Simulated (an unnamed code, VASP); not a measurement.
**Two plane-wave programs on BaF2**

```
CELL_PARAMETERS angstrom
0.00000 3.07678 3.07678
3.07678 0.00000 3.07678
3.07678 3.07678 0.00000
ATOMIC_POSITIONS crystal
Ba 0.00000 0.00000 0.00000
F 0.25000 0.25000 0.25000
F 0.75000 0.75000 0.75000
```

Alike in both runs: functional r2SCAN; k mesh 8 × 8 × 8; occupations fermi-dirac, width 0.02 eV; no spin polarisation.

The unnamed code relaxed the structure, and its values are those at the end. VASP's run is a single point on that final structure, the one shown.

```csv
,VASP,unnamed code
version,VASP 6.6.1,unnamed code
potentials or method,"VASP PAW PBE potentials, release 64 (Ba_sv, F_h)",PAW plane waves
plane-wave cutoff (eV),1490,500
valence electrons in the cell,24,24
```

The unnamed code gave:

| Item | Value |
| --- | --- |
| gap on the k mesh at the Fermi level (eV) | 7.50 |
| pressure (GPa) | 1.3 |

Question: Which values does VASP return?

Answer: gap on the k mesh at the Fermi level (eV): 7.43; pressure (GPa): 2.4.

VASP's potentials were made for PBE, not for r2SCAN. With one functional, cell and mesh, what is left measures potentials, basis and numerics. The unnamed code's warnings: stress scf threshold loose.

Neither program's run includes spin-orbit coupling.

How long it took:

|  | unnamed code | VASP |
| --- | --- | --- |
| wall time | 4.7 s | not given |
| run on | 2 threads | 1 core |
| processor | Intel Xeon Platinum 8488C (Sapphire Rapids) | AMD EPYC 7R43 (Zen 3) |
| launch command | `dft run input.yaml --threads 2 --pin off --max-ram 5632MiB --backend cpu --events-out ev --progress --plain --runs-dir out` | `mpirun -np 1 vasp_std > vasp.out` |

Each run was timed once on a host shared with other jobs, which can slow it. The unnamed code's time covers its whole relaxation. The unnamed code was a development build. These times show the scale of the cost.
